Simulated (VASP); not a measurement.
# Rh (Im-3m) in VASP: single point with PBE

Aim: the single point of Rh with PBE.

Program: VASP 6.6.1. These are calculated values, not measurements. Logs are shortened: lines on timing, memory, paths and dates and some standing lists are left out, and cuts for length are marked.

## (1) The cell of the first run

It takes space group Im-3m (No. 229, cubic). Conventional cell: a = 3.016 Å, b = 3.016 Å, c = 3.016 Å, α = 90.00°, β = 90.00°, γ = 90.00°. Rh (site symmetry m-3m) has 14 Rh at 2.61 to 3.02 Å within 3.4 Å.

This isn't the form of Rh at room conditions, which is fcc.

## (2) Single point, PBE

Contents of INCAR:

```
PREC = Accurate
ENCUT = 500
EDIFF = 1E-6
ISMEAR = 0
SIGMA = 0.05
LREAL = F
LASPH = T
NELM = 120
ALGO = Normal
ISIF = 2
LWAVE = F
LCHARG = T
GGA = PE
LELF = T
LVHAR = T
NBANDS = 14
GGA_COMPAT = F
```

Contents of KPOINTS:

```
regular mesh
0
Gamma
  20 20 20
```

Contents of POSCAR:

```
Rh
1.0
   -1.5080309994      1.5080309994      1.5080309994
    1.5080309994     -1.5080309994      1.5080309994
    1.5080309994      1.5080309994     -1.5080309994
Rh
1
Direct
    0.0000000000      0.0000000000      0.0000000000
```

Potentials or basis: VASP PAW PBE potentials, release 64 (Rh_pv).

The run is started by

```sh
$ cat potpaw_PBE.64/Rh_pv/POTCAR > POTCAR
$ mpirun -np 1 vasp_std > vasp.out
```

OUTCAR:

```text
PREC = Accurate
   ENCUT = 500
   EDIFF = 1E-6
   ISMEAR = 0
   LREAL = F
   LASPH = T
   NELM = 120
   ISIF = 2
   GGA = PE

 ion  position               nearest neighbor table
   1  0.000  0.000  0.000-

  LATTYP: Found a body centered cubic cell.
 ALAT       =     3.0160619988

  Lattice vectors:

 A1 = (  -1.5080309994,   1.5080309994,   1.5080309994)
 A2 = (   1.5080309994,  -1.5080309994,   1.5080309994)
 A3 = (   1.5080309994,   1.5080309994,  -1.5080309994)

Analysis of symmetry for initial positions (statically):
=====================================================================
 Subroutine PRICEL returns:
 Original cell was already a primitive cell.

 Routine SETGRP: Setting up the symmetry group for a
 body centered cubic supercell.

 Subroutine GETGRP returns: Found 48 space group operations
 (whereof 48 operations were pure point group operations)
 out of a pool of 48 trial point group operations.

The static configuration has the point symmetry O_h .

Analysis of symmetry for dynamics (positions and initial velocities):
=====================================================================
 Subroutine PRICEL returns:
 Original cell was already a primitive cell.

 Routine SETGRP: Setting up the symmetry group for a
 body centered cubic supercell.

 Subroutine GETGRP returns: Found 48 space group operations
 (whereof 48 operations were pure point group operations)
 out of a pool of 48 trial point group operations.

The dynamic configuration has the point symmetry O_h .

 Subroutine INISYM returns: Found 48 space group operations
 (whereof 48 operations are pure point group operations),
 and found     1 'primitive' translations

----------------------------------------------------------------------------------------

                                     Primitive cell

  volume of cell :      13.7180

  direct lattice vectors                    reciprocal lattice vectors
    -1.508030999  1.508030999  1.508030999     0.000000000  0.331558171  0.331558171
     1.508030999 -1.508030999  1.508030999     0.331558171  0.000000000  0.331558171
     1.508030999  1.508030999 -1.508030999     0.331558171  0.331558171  0.000000000

  length of vectors
     2.611986310  2.611986310  2.611986310     0.468894062  0.468894062  0.468894062

  position of ions in fractional coordinates (direct lattice)
     0.000000000  0.000000000  0.000000000

  ion indices of the primitive-cell ions
[... 81 lines left out ...]
   ISYM   =      2    0-nonsym 1-usesym 2-fastsym
   POTIM  = 0.5000    time-step for ionic-motion
   TEBEG  =    0.0;   TEEND  =   0.0 temperature during run
   PSTRESS=    0.0 pullay stress
   NELECT =      15.0000    total number of electrons
   NUPDOWN=      -1.0000    fix difference up-down
   EMIN   =  10.00;   EMAX   =-10.00  energy-range for DOS
   EFERMI =   0.00;   METHOD = LEGACY
   ISMEAR =     0;   SIGMA  =   0.05  broadening in eV -4-tet -1-fermi 0-gaus
   EFERMI_NEDOS =   21; number of points for ismear=-14 and -15
   IALGO  =     38    algorithm
   IMIX   =      4    mixing-type and parameters
     AMIX     =   0.40;   BMIX     =  1.00
     AMIX_MAG =   1.60;   BMIX_MAG =  1.00
  volume/ion in A,a.u.               =      13.72        92.57
  Fermi-wavevector in a.u.,A,eV,Ry     =   1.686585  3.187184 38.702725  2.844570
  Thomas-Fermi vector in A             =   2.769224
   LORBIT       =      0    0 simple, 1 ext, 2 COOP (PROOUT), +10 PAW based schemes
   GGA     = PE    functional components
   LHFCALC =     F    Hartree Fock is set to
   AEXX    =    0.0000 exact exchange contribution
   IVDW    =     0    specifies the selected vdW correction
   LEPSILON=     F    determine dielectric tensor
   LRPA    =     F    only Hartree local field effects (RPA)
 non-spin polarized calculation
 Gauss-broadening in eV      SIGMA  =   0.05
  energy-cutoff  :      500.00
  volume of cell :       13.72
 maximum number of plane-waves:       370
   NGX =  9   NGY =  9   NGZ =  9

 number of electron      14.9999993 magnetization

 Free energy of the ion-electron system (eV)
  ---------------------------------------------------
  ext. energy  EPLUGINS =         0.00000000
  ---------------------------------------------------
  free energy    TOTEN  =        -6.87614631 eV

  energy without entropy =       -6.87256761  energy(sigma->0) =       -6.87435696

 E-fermi :  11.7518     XC(G=0): -14.0259

 val. band max:       11.7448238055   @ k =  -0.3000   0.3500   0.1000
 cond. band min:      11.7538979388   @ k =   0.3500   0.2500   0.0500
 fundamental gap:      0.0090741334
 Fermi energy:        11.7518013444

 k-point     1 :       0.0000    0.0000    0.0000
  band No.  band energies     occupation
      1     -34.2725      2.00000
      2     -34.2725      2.00000
      3     -34.2725      2.00000
      4       3.9782      2.00000
      5       8.7885      2.00000
      6       8.7885      2.00000
      7       8.7885      2.00000
      8      11.3032      2.00000
      9      11.3032      2.00000
     10      30.2832      0.00000
     11      30.2832      0.00000
     12      30.2832      0.00000
     13      32.7907      0.00000
     14      40.5643      0.00000
[... 377 lines left out ...]
      1     -34.7812      2.00000
      2     -34.4452      2.00000
      3     -34.2993      2.00000
      4       6.3634      2.00000
      5       7.7736      2.00000
      6       9.0329      2.00000
      7      10.8225      2.00000
      8      11.6025      1.99998
      9      12.1743      0.00000
     10      26.6702      0.00000
     11      28.3517      0.00000
     12      32.6342      0.00000
     13      32.8175      0.00000
     14      34.4184      0.00000

 [... further k-points ...]

------------------------ aborting loop because EDIFF is reached ----------------------------------------

  FORCE on cell =-STRESS in cart. coord.  units (eV):
  Direction    XX          YY          ZZ          XY          YZ          ZX
  --------------------------------------------------------------------------------------
  -------------------------------------------------------------------------------------
  Total        1.2178855      1.2178855      1.2178855      0.0000000      0.0000000     -0.0000000
  in kB      142.2414780    142.2414780    142.2414780      0.0000000      0.0000000     -0.0000000
  external PRESSURE =     142.2414780 kB  Pullay stress =       0.0000000 kB

 VOLUME and BASIS-vectors are now :
 -----------------------------------------------------------------------------
  energy-cutoff  :      500.00
  volume of cell :       13.72
      direct lattice vectors                 reciprocal lattice vectors
    -1.508030999  1.508030999  1.508030999     0.000000000  0.331558171  0.331558171
     1.508030999 -1.508030999  1.508030999     0.331558171  0.000000000  0.331558171
     1.508030999  1.508030999 -1.508030999     0.331558171  0.331558171  0.000000000

 POSITION                                       TOTAL-FORCE (eV/Angst)
 -----------------------------------------------------------------------------------
      0.00000      0.00000      0.00000         0.000000     -0.000000      0.000000
 -----------------------------------------------------------------------------------
    total drift:                                0.000000     -0.000000      0.000000

  FREE ENERGIE OF THE ION-ELECTRON SYSTEM (eV)
  ---------------------------------------------------
  free  energy   TOTEN  =        -6.8761463108 eV

  energy  without entropy=       -6.8725676123  energy(sigma->0) =       -6.87435696
```

OSZICAR:

```text
N       E                     dE             d eps       ncg     rms          rms(c)
DAV:   1     0.117679665479E+03    0.11768E+03   -0.85897E+03  7176   0.111E+03
DAV:   2    -0.576156862252E+01   -0.12344E+03   -0.11814E+03  7978   0.334E+02
DAV:   3    -0.727405164612E+01   -0.15125E+01   -0.15067E+01  8584   0.409E+01
DAV:   4    -0.727967773451E+01   -0.56261E-02   -0.56259E-02  8428   0.256E+00
DAV:   5    -0.727972810262E+01   -0.50368E-04   -0.50367E-04  8460   0.213E-01    0.107E+01
DAV:   6    -0.689496003505E+01    0.38477E+00   -0.66942E-01  7606   0.109E+01    0.425E+00
DAV:   7    -0.687909787522E+01    0.15862E-01   -0.18685E-02  8584   0.160E+00    0.193E+00
DAV:   8    -0.687628395273E+01    0.28139E-02   -0.41000E-03  7450   0.854E-01    0.196E-01
DAV:   9    -0.687614449257E+01    0.13946E-03   -0.18153E-04  8128   0.189E-01    0.152E-02
DAV:  10    -0.687614634771E+01   -0.18551E-05   -0.24370E-06  8030   0.189E-02    0.367E-03
DAV:  11    -0.687614631084E+01    0.36872E-07   -0.41914E-07  4136   0.855E-03
   1 F= -.68761463E+01 E0= -.68743570E+01  d E =-.357870E-02
```

Wall time 42 s (1 thread of Intel Xeon (Emerald Rapids), shared host); peak memory 0.16 GiB.

What came out:

```yaml
Free_energy: -6.8761 eV
Pressure: 14.2 GPa
Band_gap_on_the_k_mesh: zero (an odd number of electrons rules out a gap without spin polarisation)
```

Caveat: the cell stands under pressure.
